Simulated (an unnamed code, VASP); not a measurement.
Two plane-wave programs on Al3B2N

```
Al B N
1.0
     3.45027   -3.56911    0.00000
     3.45027    3.56911    0.00000
     0.00000    0.00000    3.08406
Al B N
3 2 1
Cartesian
  0.0000 0.0000 0.0000
  1.7251 -1.7846 1.5420
  1.7251 1.7846 1.5420
  3.4503 1.3560 0.0000
  3.4503 -1.3560 0.0000
  3.4503 0.0000 0.0000
```

Change from the starting cell: species swapped into the NaH2Pd3 type (Cmmm, No. 65).

Alike in both runs: task single point; functional PBE; k mesh 4 × 4 × 6; occupations gaussian, width 0.1 eV; collinear spin.

|  | VASP | unnamed code |
| --- | --- | --- |
| version | VASP 6.6.1 | unnamed code |
| potentials or method | VASP PAW PBE potentials, release 64 (Al, B, N) | scalar-relativistic, plane waves, PAW |
| plane-wave cutoff (eV) | 520 | 420 |
| valence electrons in the cell | 20 | 20 |

|  | VASP | unnamed code | unnamed code less VASP |
| --- | --- | --- | --- |
| gap on the k mesh at the Fermi level (eV) | none | none | - |
| pressure (GPa) | -0.1 | 0.0 | +0.06 |
| traceless stress, the component that is largest in VASP (GPa) | -0.27 | -0.25 | +0.018 |
| rms of the force components (eV/Å) | 0.003 | 0.002 | -0.0011 |
| net moment per atom (μB) | 0.00 | 0.00 | 0.000 |

Atom by atom the forces differ by 0.001 eV/Å (rms over components). A gap of «none» marks a metal or a gap that the smearing closes. The unnamed code's warnings: seeded moment not kept.

Run times:

- unnamed code: 9.4 s of wall time on 1 thread of an Arm Neoverse V2, started by `dft run input.yaml --threads 1 --pin off --max-ram 2560MiB --backend cpu --events-out ev --progress --plain --runs-dir out`.

Each time is that of a single run on a shared host, so it is rough. A time includes anything else that the run computed. The unnamed code was a development build. These times show the scale of the cost.
